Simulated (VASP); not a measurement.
Write the native input for VASP 6.6.1 that does the following.

```yaml
Task: single point
Functional: PBE
Potentials_or_basis: VASP PAW PBE potentials, release 64 (Te)
Cutoff: 520 eV
k_mesh: 14 × 14 × 14
Occupations: fermi-dirac, width 0.1 eV
Spin: no spin polarisation
Dipole_correction: no
Further_INCAR_settings: ALGO = Normal; EDIFF = 1e-07; NBANDS = 9
```

The structure of Te lies in POSCAR:

```
Te
1.0
    2.7981532877      0.0000000000      0.0000000000
    0.0000000000      2.7981532877      0.0000000000
    0.0000000000      0.0000000000      2.7981532877
Te
1
Direct
    0.0000000000      0.0000000000      0.0000000000
```

This isn't the form of Te at room conditions, which is trigonal, of chains.

The input as run:

INCAR

```
ALGO     = Normal         # electronic algorithm
EDIFF    = 1E-7           # SCF threshold, eV
ENCUT    = 520            # plane-wave cutoff, eV
GGA      = PE             # functional
ISIF     = 2              # what is computed and relaxed
ISMEAR   = -1             # smearing method
LASPH    = True           # aspherical terms in the spheres
LCHARG   = True           # write CHGCAR
LELF     = True           # ELF
LREAL    = False          # projectors in reciprocal space
LVHAR    = True         
LWAVE    = False          # write WAVECAR
NBANDS   = 9              # bands
NELM     = 80             # most SCF steps
PREC     = Accurate       # precision mode
SIGMA    = 0.1            # smearing width, eV
```

KPOINTS

```
k-points
0
Gamma
  14 14 14
```

Potentials or basis: VASP PAW PBE potentials, release 64 (Te).

Launch:

```console
$ cat potpaw_PBE.64/Te/POTCAR > POTCAR
$ mpirun -np 1 vasp_std > vasp.out
```

Results of the run:

```json
{"Pressure": "50.3 GPa", "Band gap on the k mesh": "zero (bands 3 and 4 overlap by 8.94 eV)"}
```

Caveat: the cell stands under pressure; spin-orbit coupling is left out, which moves the levels of the heavy elements.

It took 16 s on 1 thread of Intel(R) Xeon(R) 6975P-C (Granite Rapids), on a shared host, peak memory 0.15 GiB.
